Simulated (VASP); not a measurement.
# Nb2SbN (P-3m1) in VASP: a series of runs

Nb2SbN is run at these levels: PBE; tasks: single point.

All numbers are computed with VASP 6.6.1; they aren't measurements. Logs are shortened: lines on timing, memory, paths and dates and some standing lists are left out, and cuts for length are marked.

## (1) The cell of the first run

It takes space group P-3m1 (No. 164, trigonal). The conventional cell has a = 3.821 Å, b = 3.821 Å, c = 5.224 Å, α = 90.00°, β = 90.00°, γ = 120.00°. Nb (site symmetry 3m) has 3 Sb at 2.52 Å and 3 N at 2.61 Å and 3 Nb at 3.30 Å within 3.3 Å. Within 3.3 Å of Sb (site symmetry -3m) lie 6 Nb at 2.52 Å and 2 N at 2.61 Å. N (site symmetry -3m) has 6 Nb at 2.61 Å and 2 Sb at 2.61 Å within 3.4 Å.

The cell was generated, and may not be a known phase.

## (2) Single point, PBE

The input, INCAR:

```
ALGO = Normal
EDIFF = 1E-6
ENCUT = 600
GGA = PE
GGA_COMPAT = False
ISIF = 2
ISMEAR = 0
LASPH = True
LCHARG = False
LREAL = False
LWAVE = False
NBANDS = 26
NELM = 120
PREC = Accurate
SIGMA = 0.1
```

The input, KPOINTS:

```
k-points
0
Gamma
  6 6 4
```

The input, POSCAR:

```
Nb2SbN
1.0
    3.8210564400      0.0000000000      0.0000000000
   -1.9105282200      3.3091319500      0.0000000000
    0.0000000000      0.0000000000      5.2235536800
Nb Sb N
2 1 1
Direct
    0.3333333300      0.6666666700      0.2343760000
    0.6666666700      0.3333333300      0.7656240000
    0.0000000000      0.0000000000      0.0000000000
    0.0000000000      0.0000000000      0.5000000000
```

Potentials or basis: VASP PAW PBE potentials, release 64 (Nb_sv, Sb, N).

Started as:

```console
cat potpaw_PBE.64/Nb_sv/POTCAR potpaw_PBE.64/Sb/POTCAR potpaw_PBE.64/N/POTCAR > POTCAR
mpirun -np 1 vasp_std > vasp.out
```

OUTCAR:

```text
EDIFF = 1E-6
   ENCUT = 600
   GGA = PE
   ISIF = 2
   ISMEAR = 0
   LASPH = True
   LREAL = False
   NELM = 120
   PREC = Accurate

 ion  position               nearest neighbor table
   1  0.333  0.667  0.234-   3 2.52   3 2.52   3 2.52
   2  0.667  0.333  0.766-   3 2.52   3 2.52   3 2.52
   3  0.000  0.000  0.000-   1 2.52   2 2.52   2 2.52   1 2.52   2 2.52   1 2.52   4 2.61   4 2.61

   4  0.000  0.000  0.500-   3 2.61   3 2.61

  LATTYP: Found a hexagonal cell.
 ALAT       =     3.8210564400
 C/A-ratio  =     1.3670443664

  Lattice vectors:

 A1 = (   3.8210564400,   0.0000000000,   0.0000000000)
 A2 = (  -1.9105282200,   3.3091319500,   0.0000000000)
 A3 = (   0.0000000000,   0.0000000000,   5.2235536800)

Analysis of symmetry for initial positions (statically):
=====================================================================
 Subroutine PRICEL returns:
 Original cell was already a primitive cell.

 Routine SETGRP: Setting up the symmetry group for a
 hexagonal supercell.

 Subroutine GETGRP returns: Found 12 space group operations
 (whereof 12 operations were pure point group operations)
 out of a pool of 24 trial point group operations.

The static configuration has the point symmetry D_3d.

Analysis of symmetry for dynamics (positions and initial velocities):
=====================================================================
 Subroutine PRICEL returns:
 Original cell was already a primitive cell.

 Routine SETGRP: Setting up the symmetry group for a
 hexagonal supercell.

 Subroutine GETGRP returns: Found 12 space group operations
 (whereof 12 operations were pure point group operations)
 out of a pool of 24 trial point group operations.

The dynamic configuration has the point symmetry D_3d.

 Subroutine INISYM returns: Found 12 space group operations
 (whereof 12 operations are pure point group operations),
 and found     1 'primitive' translations

----------------------------------------------------------------------------------------

                                     Primitive cell

  volume of cell :      66.0486

  direct lattice vectors                    reciprocal lattice vectors
     3.821056440  0.000000000  0.000000000     0.261707728  0.151097027  0.000000000
    -1.910528220  3.309131950  0.000000000     0.000000000  0.302194054  0.000000000
     0.000000000  0.000000000  5.223553680     0.000000000  0.000000000  0.191440552

  length of vectors
     3.821056440  3.821056443  5.223553680     0.302194054  0.302194054  0.191440552

  position of ions in fractional coordinates (direct lattice)
     0.333333330  0.666666670  0.234376000
     0.666666670  0.333333330  0.765624000
     0.000000000  0.000000000  0.000000000
     0.000000000  0.000000000  0.500000000

  ion indices of the primitive-cell ions
   primitive index   ion index
                 1           1
                 2           2
                 3           3
                 4           4

----------------------------------------------------------------------------------------

 KPOINTS: k-points

Automatic generation of k-mesh.
 Grid dimensions read from file:
 generate k-points for:    6    6    4

 Generating k-lattice:

  Cartesian coordinates                     Fractional coordinates (reciprocal lattice)
     0.043617955  0.025182838  0.000000000     0.166666667  0.000000000  0.000000000
     0.000000000  0.050365676  0.000000000     0.000000000  0.166666667  0.000000000
     0.000000000  0.000000000  0.047860138     0.000000000  0.000000000  0.250000000

  Length of vectors
     0.050365676  0.050365676  0.047860138

  Shift w.r.t. Gamma in fractional coordinates (k-lattice)
     0.000000000  0.000000000  0.000000000

 Subroutine IBZKPT returns following result:
 ===========================================

 Found     24 irreducible k-points:

 Following reciprocal coordinates:
            Coordinates               Weight
  0.000000  0.000000  0.000000      1.000000
  0.166667  0.000000  0.000000      6.000000
  0.333333 -0.000000  0.000000      6.000000
  0.500000 -0.000000  0.000000      3.000000
  0.166667  0.166667  0.000000      6.000000
  0.333333  0.166667  0.000000     12.000000
[... 16 lines left out ...]
  0.333333  0.166667  0.500000     12.000000
  0.333333  0.333333  0.500000      2.000000
   k-points           NKPTS =     24   k-points in BZ     NKDIM =     24   number of bands    NBANDS=     26
   number of dos      NEDOS =    301   number of ions     NIONS =      4
   total plane-waves  NPLWV =  43008
   dimension x,y,z NGX =    32 NGY =   32 NGZ =   42
   dimension x,y,z NGXF=    64 NGYF=   64 NGZF=   84
   ions per type =               2   1   1
   NGX,Y,Z   is equivalent  to a cutoff of  13.92, 13.92, 13.37 a.u.
   NGXF,Y,Z  is equivalent  to a cutoff of  27.85, 27.85, 26.73 a.u.
 SYSTEM =  unknown system
   PREC   = accura    normal or accurate (medium, high low for compatibility)
   ISTART =      0    job   : 0-new  1-cont  2-samecut
   ICHARG =      2    charge: 1-file 2-atom 10-const
   ISPIN  =      1    spin polarized calculation?
   LNONCOLLINEAR =      F non collinear calculations
   LSORBIT =      F    spin-orbit coupling
   LASPH  =      T    aspherical Exc in radial PAW
   ENCUT  =  600.0 eV  44.10 Ry    6.64 a.u.   7.63  7.63 10.43*2*pi/ulx,y,z
   NELM   =    120;   NELMIN=  2; NELMDL= -5     # of ELM steps
   EDIFF  = 0.1E-05   stopping-criterion for ELM
   LREAL  =      F    real-space projection
   EDIFFG = 0.1E-04   stopping-criterion for IOM
   NSW    =      0    number of steps for IOM
   IBRION =     -1    ionic relax: 0-MD 1-quasi-New 2-CG
   NFREE  =      0    steps in history (QN), initial steepest desc. (CG)
   ISIF   =      2    stress and relaxation
   ISYM   =      2    0-nonsym 1-usesym 2-fastsym
   POTIM  = 0.5000    time-step for ionic-motion
   TEBEG  =    0.0;   TEEND  =   0.0 temperature during run
   PSTRESS=    0.0 pullay stress
   NELECT =      36.0000    total number of electrons
   NUPDOWN=      -1.0000    fix difference up-down
   EMIN   =  10.00;   EMAX   =-10.00  energy-range for DOS
   EFERMI =   0.00;   METHOD = LEGACY
   ISMEAR =     0;   SIGMA  =   0.10  broadening in eV -4-tet -1-fermi 0-gaus
   EFERMI_NEDOS =   21; number of points for ismear=-14 and -15
   IALGO  =     38    algorithm
   IMIX   =      4    mixing-type and parameters
     AMIX     =   0.40;   BMIX     =  1.00
     AMIX_MAG =   1.60;   BMIX_MAG =  1.00
  volume/ion in A,a.u.               =      16.51       111.43
  Fermi-wavevector in a.u.,A,eV,Ry     =   1.337276  2.527086 24.331404  1.788308
  Thomas-Fermi vector in A             =   2.465838
   LORBIT       =      0    0 simple, 1 ext, 2 COOP (PROOUT), +10 PAW based schemes
   GGA     = PE    functional components
   LHFCALC =     F    Hartree Fock is set to
   AEXX    =    0.0000 exact exchange contribution
   IVDW    =     0    specifies the selected vdW correction
   LEPSILON=     F    determine dielectric tensor
   LRPA    =     F    only Hartree local field effects (RPA)
 non-spin polarized calculation
 Gauss-broadening in eV      SIGMA  =   0.10
  energy-cutoff  :      600.00
  volume of cell :       66.05
 maximum number of plane-waves:      2235
 NGX is ok and might be reduce to    32

 number of electron      36.0000000 magnetization

 Free energy of the ion-electron system (eV)
  ---------------------------------------------------
  ext. energy  EPLUGINS =         0.00000000
  ---------------------------------------------------
  free energy    TOTEN  =       -28.16396484 eV

  energy without entropy =      -28.12813893  energy(sigma->0) =      -28.14605188

 E-fermi :  11.1170     XC(G=0): -11.7877

 val. band max:       11.1155261044   @ k =   0.1667   0.1667   0.0000
 cond. band min:      11.1229354035   @ k =   0.5000  -0.0000   0.5000
 fundamental gap:      0.0074092991
 Fermi energy:        11.1170214838

 k-point     1 :       0.0000    0.0000    0.0000
  band No.  band energies     occupation
      1     -44.4281      2.00000
      2     -44.3828      2.00000
      3     -20.7827      2.00000
      4     -20.5203      2.00000
      5     -20.5203      2.00000
      6     -20.4786      2.00000
[... 18 lines left out ...]
     25      15.3121      0.00000
     26      18.1140      0.00000

 k-point     2 :       0.1667    0.0000    0.0000
  band No.  band energies     occupation
      1     -44.4237      2.00000
      2     -44.3826      2.00000
      3     -20.7631      2.00000
      4     -20.5713      2.00000
      5     -20.5509      2.00000
      6     -20.4904      2.00000
[... 18 lines left out ...]
     25      15.5054      0.00000
     26      16.4212      0.00000

 k-point     3 :       0.3333   -0.0000    0.0000
  band No.  band energies     occupation
      1     -44.4131      2.00000
      2     -44.3841      2.00000
      3     -20.7198      2.00000
      4     -20.6511      2.00000
      5     -20.5917      2.00000
      6     -20.5305      2.00000
[... 18 lines left out ...]
     25      15.7393      0.00000
     26      16.4280      0.00000

 k-point     4 :       0.5000   -0.0000    0.0000
  band No.  band energies     occupation
      1     -44.4060      2.00000
      2     -44.3866      2.00000
      3     -20.7035      2.00000
      4     -20.6784      2.00000
      5     -20.6090      2.00000
      6     -20.5486      2.00000
[... 18 lines left out ...]
     25      15.6137      0.00000
     26      16.2451      0.00000
[... 496 lines left out ...]
      1     -44.4091      2.00000
      2     -44.3904      2.00000
      3     -20.7172      2.00000
      4     -20.6502      2.00000
      5     -20.5740      2.00000
      6     -20.5018      2.00000
[... 18 lines left out ...]
     25      15.4054      0.00000
     26      15.6574      0.00000

 k-point    23 :       0.3333    0.1667    0.5000
  band No.  band energies     occupation
      1     -44.4019      2.00000
      2     -44.3908      2.00000
      3     -20.7287      2.00000
      4     -20.7040      2.00000
      5     -20.6122      2.00000
      6     -20.5272      2.00000
[... 18 lines left out ...]
     25      14.6222      0.00000
     26      15.2551      0.00000

 k-point    24 :       0.3333    0.3333    0.5000
  band No.  band energies     occupation
      1     -44.3952      2.00000
      2     -44.3952      2.00000
      3     -20.7050      2.00000
      4     -20.7050      2.00000
      5     -20.6638      2.00000
      6     -20.5564      2.00000
[... 18 lines left out ...]
     25      14.7303      0.00000
     26      15.1592      0.00000

------------------------ aborting loop because EDIFF is reached ----------------------------------------

  FORCE on cell =-STRESS in cart. coord.  units (eV):
  Direction    XX          YY          ZZ          XY          YZ          ZX
  --------------------------------------------------------------------------------------
  -------------------------------------------------------------------------------------
  Total        8.5230807      8.5230807      6.0241014     -0.0000000     -0.0000000      0.0000000
  in kB      206.7490790    206.7490795    146.1299582     -0.0000000     -0.0000000      0.0000000
  external PRESSURE =     186.5427056 kB  Pullay stress =       0.0000000 kB

 VOLUME and BASIS-vectors are now :
 -----------------------------------------------------------------------------
  energy-cutoff  :      600.00
  volume of cell :       66.05
      direct lattice vectors                 reciprocal lattice vectors
     3.821056440  0.000000000  0.000000000     0.261707728  0.151097027  0.000000000
    -1.910528220  3.309131950  0.000000000     0.000000000  0.302194054  0.000000000
     0.000000000  0.000000000  5.223553680     0.000000000  0.000000000  0.191440552

 POSITION                                       TOTAL-FORCE (eV/Angst)
 -----------------------------------------------------------------------------------
     -0.00000      2.20609      1.22428        -0.000000     -0.000000      5.481820
      1.91053      1.10304      3.99928         0.000000      0.000000     -5.481820
      0.00000      0.00000      0.00000        -0.000000      0.000000      0.000000
      0.00000      0.00000      2.61178        -0.000000      0.000000      0.000000
 -----------------------------------------------------------------------------------
    total drift:                               -0.000000      0.000000      0.000000

  FREE ENERGIE OF THE ION-ELECTRON SYSTEM (eV)
  ---------------------------------------------------
  free  energy   TOTEN  =       -28.1639648366 eV

  energy  without entropy=      -28.1281389296  energy(sigma->0) =      -28.14605188
```

It took 62 s on 1 thread of Intel Xeon 8481C, shared host; peak memory 0.22 GiB.

Results:

```yaml
Free_energy: -28.1640 eV
Pressure: 18.7 GPa
Largest_force: 5.482 eV/Å
Band_gap_on_the_k_mesh: zero (bands 18 and 19 overlap by 1.12 eV)
```

Forces on the atoms (eV/Å):
```
Nb   0.000  0.000  5.482
Nb   0.000  0.000 -5.482
Sb   0.000  0.000  0.000
N    0.000  0.000  0.000
```

Caveat: the stress differs along the axes, from 15 to 21 GPa; spin-orbit coupling is left out, which moves the levels of the heavy elements; forces of over 1 eV/Å act on the atoms, so gaps and moduli don't describe the material at rest.

## (3) Single point, PBE

This run uses another cell than the first one, of 15.87 Å³/atom.

The input, INCAR:

```
PREC = Accurate
ENCUT = 600
EDIFF = 1E-6
ISMEAR = 0
SIGMA = 0.1
LREAL = F
LASPH = T
NELM = 120
ALGO = Normal
ISIF = 2
LWAVE = F
LCHARG = F
GGA = PE
NBANDS = 26
GGA_COMPAT = F
```

The input, KPOINTS:

```
regular mesh
0
Gamma
  6 6 4
```

The input, POSCAR:

```
Nb2SbN
1.0
    3.2411213661      0.0000000000      0.0000000000
   -1.6205606831      2.8068934398      0.0000000000
    0.0000000000      0.0000000000      6.9791252974
Nb Sb N
2 1 1
Direct
    0.3333333333      0.6666666667      0.3388713076
    0.6666666667      0.3333333333      0.6611286924
    0.0000000000      0.0000000000      0.0000000000
    0.0000000000      0.0000000000      0.5000000000
```

Potentials or basis: VASP PAW PBE potentials, release 64 (Nb_sv, Sb, N).

Started as:

```console
cat potpaw_PBE.64/Nb_sv/POTCAR potpaw_PBE.64/Sb/POTCAR potpaw_PBE.64/N/POTCAR > POTCAR
mpirun -np 1 vasp_std > vasp.out
```

It took 40 s on 1 thread of Intel Xeon 8481C, shared host; peak memory 0.23 GiB.

Results (log left out):

| Quantity | Value |
| --- | --- |
| Free energy | -35.0830 eV |
| Pressure | -0.3 GPa |
| Largest force | 0.027 eV/Å |
| Band gap on the k mesh | zero (bands 18 and 19 overlap by 1.09 eV) |

Forces on the atoms (eV/Å):
```
Nb   0.000  0.000  0.027
Nb   0.000  0.000 -0.027
Sb   0.000  0.000  0.000
N    0.000  0.000  0.000
```

Stress tensor (GPa, compression positive):
```
-0.37  0.00  0.00
 0.00 -0.37  0.00
 0.00  0.00 -0.26
```

Levels at points of the mesh, in eV from the Fermi level:
```csv
k point,band 14,band 15,band 16,band 17,band 18,band 19,band 20,band 21,band 22,band 23
"(0.00, 0.00, 0.00)",-4.10,-1.13,-1.13,-0.96,0.72,0.72,1.27,1.28,1.28,1.39
"(0.50, 0.00, 0.00)",-5.54,-3.27,-2.58,-0.45,0.33,1.14,1.67,2.08,2.12,2.50
"(0.00, 0.00, 0.50)",-5.01,-1.26,-1.26,-0.61,0.76,0.76,1.33,1.69,1.69,3.24
"(0.50, 0.00, 0.50)",-5.52,-3.97,-2.42,-0.37,0.15,1.28,1.32,1.80,2.65,2.65
```

Caveat: the k points lie up to 0.37 Å⁻¹ apart, too coarse for converged energies and pressures of a metal; spin-orbit coupling is left out, which moves the levels of the heavy elements.

The gap in the log of VASP goes by the Fermi energy; the results here count the filled bands.